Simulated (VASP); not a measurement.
Crystal: KCl.

```xyz
4
Lattice="4.3401 0.0000 0.0000 -2.1700 3.7586 0.0000 0.0000 0.0000 7.6360" Properties=species:S:1:pos:R:3 pbc="T T T"
K     0.0000    0.0000    0.0000
K     0.0000    0.0000    3.8180
Cl    0.0000    2.5057    1.9090
Cl    2.1700    1.2529    5.7270
```

Base run:

```yaml
Program: VASP 6.6.1
Functional: PBEsol
Potentials_or_basis: VASP PAW PBE potentials, release 64 (K_sv, Cl)
Cutoff: 500 eV
k_mesh: 6 × 6 × 2
Occupations: gaussian, width 0.01 eV
Spin: no spin polarisation
```

Its results: band gap on the k mesh 4.97 eV; pressure -0.3 GPa.

Question: The run is repeated on the same cell with these changes: functional from PBEsol to HSE06; cutoff from 500 eV to 520 eV; further incar settings from ALGO = Normal; EDIFF = 1e-06; NBANDS = 24 to ALGO = Normal; EDIFF = 1e-07; NBANDS = 24. What comes out?

Answer: Band gap on the k mesh 6.43 eV; pressure 0.5 GPa.

Caveats: the PAW data sets were made with another functional, which shifts forces and pressure a little.

Wall time of the runs with 4 atoms in the input: PBEsol single point, 63 s on one MPI rank of Intel Xeon 8259CL; HSE06 single point, 51 min on 2 MPI ranks of Intel Xeon Platinum 8259CL (Skylake/Cascade Lake). Each time covers all that its run computed. The hosts were shared with other jobs.
